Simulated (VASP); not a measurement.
# KSnH3 (P6_3/mmc) in VASP: a series of runs

KSnH3 is run at these levels: PBEsol, r2SCAN+rVV10; tasks: single point.

Everything below comes from runs of VASP 6.6.1. Logs are shortened: lines on timing, memory, paths and dates and some standing lists are left out, and cuts for length are marked.

### 1 The cell of the first run

Symmetry: P6_3/mmc, No. 194, hexagonal system. Conventional cell: a = 5.482 Å, b = 5.482 Å, c = 6.734 Å, α = 90.00°, β = 90.00°, γ = 120.00°. K (site symmetry -6m2) has 6 H at 2.76 Å and 6 Sn at 3.59 Å within 3.6 Å. Sn (site symmetry -3m) has 6 H at 2.13 Å within 2.8 Å. Within 2.8 Å of H (site symmetry mm2) lie 2 Sn at 2.13 Å and 2 H at 2.25 Å and 2 K at 2.76 Å.

### 2 Single point, PBEsol

Input file INCAR:

```
SYSTEM = KSnH3
PREC = Accurate
ENCUT = 520
EDIFF = 1E-6
ISMEAR = -1
SIGMA = 0.03
LREAL = .False.
LASPH = .True.
NELM = 60
ALGO = Normal
ISIF = 2
LWAVE = .False.
LCHARG = .True.
GGA = PS
LELF = .True.
LVHAR = .True.
NBANDS = 37
```

Input file KPOINTS:

```
regular mesh
0
Gamma
  6 6 6
  0 0 0
```

Input file POSCAR:

```
KSnH3
1.0
    5.4824716431      0.0000000000      0.0000000000
   -2.7412358216      4.7479597185      0.0000000000
    0.0000000000      0.0000000000      6.7335232545
K Sn H
2 2 6
Direct
    0.6666666667      0.3333333333      0.2500000000
    0.3333333333      0.6666666667      0.7500000000
    0.0000000000      0.0000000000      0.5000000000
    0.0000000000      0.0000000000      0.0000000000
    0.2739627765      0.1369813882      0.7500000000
    0.7260372235      0.8630186118      0.2500000000
    0.8630186118      0.1369813882      0.7500000000
    0.1369813882      0.8630186118      0.2500000000
    0.8630186118      0.7260372235      0.7500000000
    0.1369813882      0.2739627765      0.2500000000
```

Potentials or basis: VASP PAW PBE potentials, release 64 (K_sv, Sn_d, H).

Launch:

```console
> cat potpaw_PBE.64/K_sv/POTCAR potpaw_PBE.64/Sn_d/POTCAR potpaw_PBE.64/H/POTCAR > POTCAR
> mpirun -np 1 vasp_std > vasp.out
```

OUTCAR:

```text
SYSTEM = KSnH3
   PREC = Accurate
   ENCUT = 520
   EDIFF = 1E-6
   ISMEAR = -1
   LREAL = .False.
   LASPH = .True.
   NELM = 60
   ISIF = 2
   GGA = PS

 ion  position               nearest neighbor table
   1  0.667  0.333  0.250-   3 3.59   4 3.59   3 3.59   4 3.59   3 3.59   4 3.59
   2  0.333  0.667  0.750-   3 3.59   4 3.59   3 3.59   4 3.59   3 3.59   4 3.59
   3  0.000  0.000  0.500-   7 2.13   8 2.13   5 2.13   6 2.13   9 2.13  10 2.13   4 3.37   4 3.37
                             1 3.59   2 3.59   1 3.59   2 3.59   1 3.59   2 3.59
   4  0.000  0.000  0.000-   7 2.13   8 2.13   5 2.13   6 2.13   9 2.13  10 2.13   3 3.37   3 3.37
                             1 3.59   2 3.59   1 3.59   2 3.59   1 3.59   2 3.59
   5  0.274  0.137  0.750-   3 2.13   4 2.13
   6  0.726  0.863  0.250-   3 2.13   4 2.13
   7  0.863  0.137  0.750-   3 2.13   4 2.13
   8  0.137  0.863  0.250-   3 2.13   4 2.13
   9  0.863  0.726  0.750-   3 2.13   4 2.13
  10  0.137  0.274  0.250-   3 2.13   4 2.13

  LATTYP: Found a hexagonal cell.
 ALAT       =     5.4824716431
 C/A-ratio  =     1.2281911687

  Lattice vectors:

 A1 = (   5.4824716431,   0.0000000000,   0.0000000000)
 A2 = (  -2.7412358216,   4.7479597185,   0.0000000000)
 A3 = (   0.0000000000,   0.0000000000,   6.7335232545)

Analysis of symmetry for initial positions (statically):
=====================================================================
 Subroutine PRICEL returns:
 Original cell was already a primitive cell.

 Routine SETGRP: Setting up the symmetry group for a
 hexagonal supercell.

 Subroutine GETGRP returns: Found 24 space group operations
 (whereof 12 operations were pure point group operations)
 out of a pool of 24 trial point group operations.

The static configuration has the point symmetry D_3d.
 The point group associated with its full space group is D_6h.

Analysis of symmetry for dynamics (positions and initial velocities):
=====================================================================
 Subroutine PRICEL returns:
 Original cell was already a primitive cell.

 Routine SETGRP: Setting up the symmetry group for a
 hexagonal supercell.

 Subroutine GETGRP returns: Found 24 space group operations
 (whereof 12 operations were pure point group operations)
 out of a pool of 24 trial point group operations.

The dynamic configuration has the point symmetry D_3d.
 The point group associated with its full space group is D_6h.

 Subroutine INISYM returns: Found 24 space group operations
 (whereof 12 operations are pure point group operations),
 and found     1 'primitive' translations

----------------------------------------------------------------------------------------

                                     Primitive cell

  volume of cell :     175.2773

  direct lattice vectors                    reciprocal lattice vectors
     5.482471643  0.000000000  0.000000000     0.182399484  0.105308391  0.000000000
    -2.741235822  4.747959718  0.000000000     0.000000000  0.210616783  0.000000000
     0.000000000  0.000000000  6.733523254     0.000000000  0.000000000  0.148510663

  length of vectors
     5.482471643  5.482471643  6.733523254     0.210616783  0.210616783  0.148510663

  position of ions in fractional coordinates (direct lattice)
     0.666666667  0.333333333  0.250000000
     0.333333333  0.666666667  0.750000000
     0.000000000  0.000000000  0.500000000
     0.000000000  0.000000000  0.000000000
     0.273962776  0.136981388  0.750000000
     0.726037224  0.863018612  0.250000000
     0.863018612  0.136981388  0.750000000
     0.136981388  0.863018612  0.250000000
     0.863018612  0.726037224  0.750000000
     0.136981388  0.273962776  0.250000000

  ion indices of the primitive-cell ions
   primitive index   ion index
                 1           1
                 2           2
                 3           3
                 4           4
                 5           5
                 6           6
                 7           7
                 8           8
                 9           9
                10          10

----------------------------------------------------------------------------------------

 KPOINTS: regular mesh

Automatic generation of k-mesh.
 Grid dimensions read from file:
 generate k-points for:    6    6    6

 Generating k-lattice:

  Cartesian coordinates                     Fractional coordinates (reciprocal lattice)
     0.030399914  0.017551399  0.000000000     0.166666667  0.000000000  0.000000000
     0.000000000  0.035102797  0.000000000     0.000000000  0.166666667  0.000000000
     0.000000000  0.000000000  0.024751777     0.000000000  0.000000000  0.166666667

  Length of vectors
     0.035102797  0.035102797  0.024751777

  Shift w.r.t. Gamma in fractional coordinates (k-lattice)
     0.000000000  0.000000000  0.000000000

 Subroutine IBZKPT returns following result:
 ===========================================

 Found     28 irreducible k-points:

 Following reciprocal coordinates:
            Coordinates               Weight
  0.000000  0.000000  0.000000      1.000000
  0.166667  0.000000  0.000000      6.000000
  0.333333  0.000000  0.000000      6.000000
  0.500000  0.000000  0.000000      3.000000
  0.166667  0.166667  0.000000      6.000000
  0.333333  0.166667  0.000000     12.000000
[... 16 lines left out ...]
  0.166667  0.000000  0.500000      6.000000
  0.333333  0.000000  0.500000      6.000000
 [... further k-points ...]
   k-points           NKPTS =     28   k-points in BZ     NKDIM =     28   number of bands    NBANDS=     37
   number of dos      NEDOS =    301   number of ions     NIONS =     10
   total plane-waves  NPLWV =  88200
   dimension x,y,z NGX =    42 NGY =   42 NGZ =   50
   dimension x,y,z NGXF=    84 NGYF=   84 NGZF=  100
   ions per type =               2   2   6
   NGX,Y,Z   is equivalent  to a cutoff of  12.74, 12.74, 12.34 a.u.
   NGXF,Y,Z  is equivalent  to a cutoff of  25.47, 25.47, 24.69 a.u.
 SYSTEM =  KSnH3
   PREC   = accura    normal or accurate (medium, high low for compatibility)
   ISTART =      0    job   : 0-new  1-cont  2-samecut
   ICHARG =      2    charge: 1-file 2-atom 10-const
   ISPIN  =      1    spin polarized calculation?
   LNONCOLLINEAR =      F non collinear calculations
   LSORBIT =      F    spin-orbit coupling
   LASPH  =      T    aspherical Exc in radial PAW
   ENCUT  =  520.0 eV  38.22 Ry    6.18 a.u.  10.19 10.19 12.52*2*pi/ulx,y,z
   NELM   =     60;   NELMIN=  2; NELMDL= -5     # of ELM steps
   EDIFF  = 0.1E-05   stopping-criterion for ELM
   LREAL  =      F    real-space projection
   EDIFFG = 0.1E-04   stopping-criterion for IOM
   NSW    =      0    number of steps for IOM
   IBRION =     -1    ionic relax: 0-MD 1-quasi-New 2-CG
   NFREE  =      0    steps in history (QN), initial steepest desc. (CG)
   ISIF   =      2    stress and relaxation
   ISYM   =      2    0-nonsym 1-usesym 2-fastsym
   POTIM  = 0.5000    time-step for ionic-motion
   TEBEG  =    0.0;   TEEND  =   0.0 temperature during run
   PSTRESS=    0.0 pullay stress
   NELECT =      52.0000    total number of electrons
   NUPDOWN=      -1.0000    fix difference up-down
   EMIN   =  10.00;   EMAX   =-10.00  energy-range for DOS
   EFERMI =   0.00;   METHOD = LEGACY
   ISMEAR =    -1;   SIGMA  =   0.03  broadening in eV -4-tet -1-fermi 0-gaus
   EFERMI_NEDOS =   21; number of points for ismear=-14 and -15
   IALGO  =     38    algorithm
   IMIX   =      4    mixing-type and parameters
     AMIX     =   0.40;   BMIX     =  1.00
     AMIX_MAG =   1.60;   BMIX_MAG =  1.00
  volume/ion in A,a.u.               =      17.53       118.28
  Fermi-wavevector in a.u.,A,eV,Ry     =   1.091861  2.063318 16.220327  1.192160
  Thomas-Fermi vector in A             =   2.228115
   LORBIT       =      0    0 simple, 1 ext, 2 COOP (PROOUT), +10 PAW based schemes
   GGA     = PS    functional components
   LHFCALC =     F    Hartree Fock is set to
   AEXX    =    0.0000 exact exchange contribution
   IVDW    =     0    specifies the selected vdW correction
   LEPSILON=     F    determine dielectric tensor
   LRPA    =     F    only Hartree local field effects (RPA)
 non-spin polarized calculation
  energy-cutoff  :      520.00
  volume of cell :      175.28
 maximum number of plane-waves:      4758
 NGX is ok and might be reduce to    42

 number of electron      52.0000026 magnetization

 Free energy of the ion-electron system (eV)
  ---------------------------------------------------
  ext. energy  EPLUGINS =         0.00000000
  ---------------------------------------------------
  free energy    TOTEN  =       -28.59873171 eV

  energy without entropy =      -28.59412607  energy(sigma->0) =      -28.59642889

 E-fermi :   2.7529     XC(G=0):  -8.2200

 val. band max:        2.7184339933   @ k =   0.1667   0.1667   0.0000
 cond. band min:       2.7992155344   @ k =   0.1667   0.1667   0.1667
 fundamental gap:      0.0807815411
 Fermi energy:         2.7528515253

 k-point     1 :       0.0000    0.0000    0.0000
  band No.  band energies     occupation
      1     -28.3841      2.00000
      2     -28.3783      2.00000
      3     -18.9579      2.00000
      4     -18.9114      2.00000
      5     -18.9114      2.00000
      6     -18.9015      2.00000
[... 29 lines left out ...]
     36       7.0863      0.00000
     37       7.0863      0.00000

 k-point     2 :       0.1667    0.0000    0.0000
  band No.  band energies     occupation
      1     -28.3836      2.00000
      2     -28.3785      2.00000
      3     -18.9579      2.00000
      4     -18.9115      2.00000
      5     -18.9115      2.00000
      6     -18.9013      2.00000
[... 29 lines left out ...]
     36       7.0431      0.00000
     37       7.0788      0.00000

 k-point     3 :       0.3333    0.0000    0.0000
  band No.  band energies     occupation
      1     -28.3824      2.00000
      2     -28.3792      2.00000
      3     -18.9578      2.00000
      4     -18.9116      2.00000
      5     -18.9116      2.00000
      6     -18.9008      2.00000
[... 29 lines left out ...]
     36       7.4364      0.00000
     37       8.0880      0.00000

 k-point     4 :       0.5000    0.0000    0.0000
  band No.  band energies     occupation
      1     -28.3815      2.00000
      2     -28.3798      2.00000
      3     -18.9578      2.00000
      4     -18.9117      2.00000
      5     -18.9116      2.00000
      6     -18.9005      2.00000
[... 29 lines left out ...]
     36       7.8580      0.00000
     37       8.4765      0.00000
[... 683 lines left out ...]
      1     -28.3812      2.00000
      2     -28.3812      2.00000
      3     -18.8978      2.00000
      4     -18.8978      2.00000
      5     -18.8978      2.00000
      6     -18.8978      2.00000
[... 29 lines left out ...]
     36       6.8627      0.00000
     37       7.6019      0.00000

 k-point    23 :       0.1667    0.0000    0.5000
  band No.  band energies     occupation
      1     -28.3811      2.00000
      2     -28.3811      2.00000
      3     -18.8978      2.00000
      4     -18.8978      2.00000
      5     -18.8976      2.00000
      6     -18.8976      2.00000
[... 29 lines left out ...]
     36       7.0525      0.00000
     37       7.9972      0.00000

 k-point    24 :       0.3333    0.0000    0.5000
  band No.  band energies     occupation
      1     -28.3808      2.00000
      2     -28.3808      2.00000
      3     -18.8975      2.00000
      4     -18.8975      2.00000
      5     -18.8972      2.00000
      6     -18.8972      2.00000
[... 29 lines left out ...]
     36       7.2802      0.00000
     37       8.3306      0.00000

 [... further k-points ...]

------------------------ aborting loop because EDIFF is reached ----------------------------------------

  FORCE on cell =-STRESS in cart. coord.  units (eV):
  Direction    XX          YY          ZZ          XY          YZ          ZX
  --------------------------------------------------------------------------------------
  -------------------------------------------------------------------------------------
  Total       -0.0236406     -0.0236406     -0.0825817      0.0000000      0.0000000      0.0000000
  in kB       -0.2160947     -0.2160947     -0.7548640      0.0000000      0.0000000      0.0000000
  external PRESSURE =      -0.3956845 kB  Pullay stress =       0.0000000 kB

 VOLUME and BASIS-vectors are now :
 -----------------------------------------------------------------------------
  energy-cutoff  :      520.00
  volume of cell :      175.28
      direct lattice vectors                 reciprocal lattice vectors
     5.482471643  0.000000000  0.000000000     0.182399484  0.105308391  0.000000000
    -2.741235822  4.747959718  0.000000000     0.000000000  0.210616783  0.000000000
     0.000000000  0.000000000  6.733523254     0.000000000  0.000000000  0.148510663

 POSITION                                       TOTAL-FORCE (eV/Angst)
 -----------------------------------------------------------------------------------
      2.74124      1.58265      1.68338        -0.000000     -0.000000     -0.000000
     -0.00000      3.16531      5.05014         0.000000     -0.000000     -0.000000
      0.00000      0.00000      3.36676         0.000000     -0.000000     -0.000000
      0.00000      0.00000      0.00000        -0.000000     -0.000000     -0.000000
      1.12649      0.65038      5.05014        -0.001570     -0.000906     -0.000000
      1.61474      4.09758      1.68338         0.001570      0.000906      0.000000
      4.35598      0.65038      5.05014         0.001570     -0.000906      0.000000
     -1.61474      4.09758      1.68338        -0.001570      0.000906      0.000000
      2.74124      3.44720      5.05014        -0.000000      0.001813      0.000000
     -0.00000      1.30076      1.68338         0.000000     -0.001813     -0.000000
 -----------------------------------------------------------------------------------
    total drift:                               -0.000000      0.000000      0.000000

  FREE ENERGIE OF THE ION-ELECTRON SYSTEM (eV)
  ---------------------------------------------------
  free  energy   TOTEN  =       -28.5987317077 eV

  energy  without entropy=      -28.5941260737  energy(sigma->0) =      -28.59642889
```

It took 2.5 min on 1 thread of AMD EPYC 7R13 (Zen 3), shared host; peak memory 0.34 GiB.

What came out:

```yaml
Free_energy: -28.5987 eV
Pressure: 0.0 GPa
Band_gap_on_the_k_mesh: zero (bands 26 and 27 overlap by 1.00 eV)
```

Levels at points of the mesh, in eV from the Fermi level:
```csv
k point,band 23,band 24,band 25,band 26,band 27,band 28,band 29,band 30
"(0.00, 0.00, 0.00)",-4.44,-2.35,-2.35,0.36,0.36,0.57,2.60,2.66
"(0.50, 0.00, 0.00)",-4.36,-3.03,-2.10,-0.62,-0.15,1.74,2.92,2.92
"(0.00, 0.00, 0.50)",-3.68,-3.68,-2.55,-2.55,1.59,1.59,2.47,2.47
"(0.50, 0.00, 0.50)",-3.60,-3.60,-2.36,-2.36,0.90,0.90,2.33,2.33
```

Caveat: the PAW data sets were made with another functional, which shifts forces and pressure a little; spin-orbit coupling is left out, which moves the levels of the heavy elements.

[end of part 1 of 2]

The gap in the log of VASP goes by the Fermi energy; the results here count the filled bands.